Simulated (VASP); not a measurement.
Wanted: the native input for a VASP 6.6.1 run.

```yaml
Task: single point
Functional: PBEsol
Potentials_or_basis: VASP PAW PBE potentials, release 64 (In_d, As)
Cutoff: 500 eV
k_mesh: 8 × 8 × 8
Occupations: fermi-dirac, width 0.15 eV
Spin: no spin polarisation
Dipole_correction: no
Further_INCAR_settings: ALGO = Normal; EDIFF = 1e-06; NBANDS = 16
```

The structure of InAs lies in POSCAR:

```
InAs
1.0
    0.0000000000      3.0448000000      3.0448000000
    3.0448000000      0.0000000000      3.0448000000
    3.0448000000      3.0448000000      0.0000000000
In As
1 1
Direct
    0.0000000000      0.0000000000      0.0000000000
    0.2500000000      0.2500000000      0.2500000000
```

One way to write it, as run:

INCAR

```
SYSTEM = InAs
ALGO     = Normal         ! electronic algorithm
EDIFF    = 1E-6           ! SCF threshold, eV
ENCUT    = 500            ! plane-wave cutoff, eV
GGA      = PS             ! functional
GGA_COMPAT= .FALSE.      
ISIF     = 2              ! what is computed and relaxed
ISMEAR   = -1             ! smearing method
LASPH    = .TRUE.         ! aspherical terms in the spheres
LCHARG   = .TRUE.         ! write CHGCAR
LELF     = .TRUE.         ! ELF
LREAL    = .FALSE.        ! projectors in reciprocal space
LVHAR    = .TRUE.       
LWAVE    = .FALSE.        ! write WAVECAR
NBANDS   = 16             ! bands
NELM     = 120            ! most SCF steps
PREC     = Accurate       ! precision mode
SIGMA    = 0.15           ! smearing width, eV
```

KPOINTS

```
k-points
0
G
  8 8 8
  0 0 0
```

Potentials or basis: VASP PAW PBE potentials, release 64 (In_d, As).

The run is started by

```bash
$ cat potpaw_PBE.64/In_d/POTCAR potpaw_PBE.64/As/POTCAR > POTCAR
$ mpirun -np 1 vasp_std > vasp.out
```

It gave:

```yaml
Pressure: 0.0 GPa
Band_gap_on_the_k_mesh: zero (filled and empty bands touch)
```

Caveat: semilocal functionals underestimate gaps, and a narrow one can read as zero; the PAW data sets were made with another functional, which shifts forces and pressure a little; spin-orbit coupling is left out, which moves the levels of the heavy elements.

Run time: 9.8 s on 1 thread of Intel Xeon 8481C, with other jobs on the host, peak memory 0.18 GiB.
